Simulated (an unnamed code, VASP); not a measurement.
**One calculation of Te, two programs**

File POSCAR:

```
Te
1.0
    3.1016734159      0.0000000000      0.0000000000
    0.0000000000      3.1016734159      0.0000000000
    0.0000000000      0.0000000000      3.1016734159
Te
1
Direct
    0.0000000000      0.0000000000      0.0000000000
```

INCAR.step1

```
PREC = Accurate ; ENCUT = 520
ISMEAR = -1 ; SIGMA = 0.1
LREAL = F ; LASPH = T
NELM = 100 ; NBANDS = 9
GGA = PE ; ALGO = Normal
EDIFF = 1E-4 ; LWAVE = T
LCHARG = F
```

File INCAR.step2:

```
PREC = Accurate ; ENCUT = 520
EDIFF = 1E-6 ; ISMEAR = -1
SIGMA = 0.1 ; LREAL = F
LASPH = T ; NELM = 100
ALGO = Normal ; ISIF = 2
LWAVE = F ; LCHARG = F
METAGGA = R2SCAN ; LMIXTAU = T
NBANDS = 9 ; ISTART = 1
```

The input KPOINTS:

```
Automatic mesh
0
Gamma
  11 11 11
```

Input for the unnamed code:

```yaml
crystal:
  lattice:
    - [3.1016734159, 0.0, 0.0]
    - [0.0, 3.1016734159, 0.0]
    - [0.0, 0.0, 3.1016734159]
  atoms:
    - { symbol: Te, position: [0.0, 0.0, 0.0] }
hamiltonian:
  xc: r2scan
  pseudopotentials:
    kind: paw
    paw:
      Te: "pseudopotentials/Te.paw"
basis:
  ecutwfc: 500
  fft_grid_basis: typed
kpoints:
  mp_grid: { grid: [11, 11, 11], shift: [0, 0, 0] }
magnetization:
  spin_polarized: false
scf:
  occupations: { method: fermi_dirac, width: 0.1 }
  lower_state_search: "off"
output:
  stress: true
  write_density: true
  write_potential: true
  elf: true
  volumetric_format: npy
```

Alike in both runs: task single point; functional r2SCAN; k mesh 11 × 11 × 11; occupations fermi-dirac, width 0.1 eV; no spin polarisation.

|  | VASP | unnamed code |
| --- | --- | --- |
| version | VASP 6.6.1 | unnamed code |
| potentials or method | VASP PAW PBE potentials, release 64 (Te) | plane waves (500 eV) with PAW, scalar-relativistic |
| plane-wave cutoff (eV) | 520 | 500 |
| valence electrons in the cell | 6 | 16 |

|  | VASP | unnamed code | unnamed code less VASP |
| --- | --- | --- | --- |
| pressure (GPa) | 5.5 | 5.5 | +0.01 |

VASP's potentials were made for PBE, not for r2SCAN. The functional is the same, so the differences come from potentials, cutoffs and numerics. VASP's potentials hold 6 valence electrons a cell and the unnamed code's 16, so a difference there can come from the potentials and not from the codes.

Neither program's run includes spin-orbit coupling.

Run times:

- unnamed code: 6 s of wall time on 1 thread of an Intel Xeon Platinum 8259CL (Skylake/Cascade Lake), started by `dft run input.yaml --threads 1 --pin off --max-ram 3584MiB --backend cpu --events-out ev --progress --plain --runs-dir out`.

Each run was timed once on a host shared with other jobs, which can slow it. A run may also have computed things that aren't shown. The unnamed code was a development build. These times show the scale of the cost.
